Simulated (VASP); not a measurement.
Li2O:

```
CELL_PARAMETERS angstrom
0.00000 2.32685 2.32685
2.32685 0.00000 2.32685
2.32685 2.32685 0.00000
ATOMIC_POSITIONS crystal
O 0.00000 0.00000 0.00000
Li 0.25000 0.25000 0.25000
Li 0.75000 0.75000 0.75000
```

```yaml
Program: VASP 6.6.1
Task: relaxation of cell and atoms
Functional: PBEsol
Dispersion: D3(BJ)
Potentials_or_basis: VASP PAW PBE potentials, release 64 (O, Li_sv)
Cutoff: 750 eV
k_mesh: 10 × 10 × 10
Occupations: fermi-dirac, width 0.05 eV
Spin: no spin polarisation
```

At the start: pressure -7.8 GPa; volume 8.40 Å³/atom.

Q: How do energy, volume and symmetry change on relaxing?

A: Over 4 steps the energy falls by 21.1 meV/atom and the volume is 7.60 Å³/atom (-9.5 %); space group Fm-3m (No. 225, to 0.05 Å).

The path:
```csv
step,energy change (eV),largest force (eV/Å),pressure (GPa),volume (Å³)
1,0.0000,0.0000,-7.85,25.20
2,-0.0530,0.0000,-3.49,23.73
3,-0.0632,0.0000,-0.27,22.88
4,-0.0633,0.0000,0.00,22.81
```

Final structure:
```
CELL_PARAMETERS angstrom
0.00000 2.25088 2.25088
2.25088 0.00000 2.25088
2.25088 2.25088 0.00000
ATOMIC_POSITIONS crystal
O 0.00000 0.00000 0.00000
Li 0.25000 0.25000 0.25000
Li 0.75000 0.75000 0.75000
```

Caveat: the PAW data sets were made with another functional, which shifts forces and pressure a little.

Run time: the PBEsol+D3(BJ) cell relaxation behind this (3 atoms in its input) needed 55 s on one MPI rank of Intel Xeon 6975P-C. The command was `mpirun -np 1 vasp_std > vasp.out`. The host was shared, so the time is rough.
